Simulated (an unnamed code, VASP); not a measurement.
One calculation of BiN, two programs

Contents of INCAR:

```
ALGO = Normal
EDIFF = 1E-7
ENCUT = 520
GGA = PE
ISIF = 2
ISMEAR = 0
LASPH = True
LCHARG = False
LREAL = False
LWAVE = False
NBANDS = 17
NELM = 60
PREC = Accurate
SIGMA = 0.05
```

Contents of KPOINTS:

```
k-points
0
Gamma
  12 12 10
```

Contents of POSCAR:

```
BiN
1.0
    3.4893699739      0.0000000000      0.0000000000
   -1.7446849870      3.0218830406      0.0000000000
    0.0000000000      0.0000000000      3.2651770091
Bi N
1 1
Direct
    0.0000000000      0.0000000000      0.0000000000
    0.6749396540      0.3498793079      0.5000000000
```

Input for the unnamed code:

```yaml
crystal:
  lattice:
    - [3.4893699739, 0.0, 0.0]
    - [-1.744684987, 3.0218830406, 0.0]
    - [0.0, 0.0, 3.2651770091]
  atoms:
    - { symbol: Bi, position: [0.0, 0.0, 0.0] }
    - { symbol: "N", position: [0.674939654, 0.3498793079, 0.5] }
basis:
  ecutwfc: 420
  ecutrho_ratio: 4
kpoints:
  mp_grid: { grid: [12, 12, 10] }
hamiltonian:
  xc: pbe
scf:
  occupations: { method: gaussian, width: 0.05 }
output:
  forces: true
  stress: true
  eigenvalues: true
  write_density: true
  write_potential: true
  elf: true
  volumetric_format: npy
```

Alike in both runs: task single point; functional PBE; k mesh 12 × 12 × 10; occupations gaussian, width 0.05 eV; no spin polarisation.

|  | VASP | unnamed code |
| --- | --- | --- |
| version | VASP 6.6.1 | unnamed code |
| potentials or method | VASP PAW PBE potentials, release 64 (Bi_d, N), cutoff 520 eV | scalar-relativistic, plane waves, PAW |
| valence electrons in the cell | 20 | 20 |

The unnamed code gave:

```
gap on the k mesh at the Fermi level (eV)                     : none
pressure (GPa)                                                : 0.1
traceless stress, the component that is largest in VASP (GPa) : -0.59
rms of the force components (eV/Å)                            : 0.051
```

Task: What did VASP give for the same quantities?

Result: gap on the k mesh at the Fermi level (eV): none; pressure (GPa): 0.0; traceless stress, the component that is largest in VASP (GPa): -0.57; rms of the force components (eV/Å): 0.052.

Atom by atom the forces differ by 0.001 eV/Å (rms over components). A gap of «none» marks a metal or a gap that the smearing closes. The functional is the same, so the differences come from potentials, cutoffs and numerics.

Spin-orbit coupling is off throughout.

Run times:

|  | unnamed code | VASP |
| --- | --- | --- |
| wall time | 9.2 s | not given |
| run on | 2 threads | 1 core |
| processor | Arm Neoverse V1 | Intel Xeon 6975P-C |
| launch command | `dft run input.yaml --threads 2 --pin off --max-ram 2662MiB --backend cpu --events-out ev --progress --plain --runs-dir out` | `mpirun -np 1 vasp_std > vasp.out` |

Each run was timed once on a host shared with other jobs, which can slow it. A run may also have computed things that aren't shown. The unnamed code was a development build.
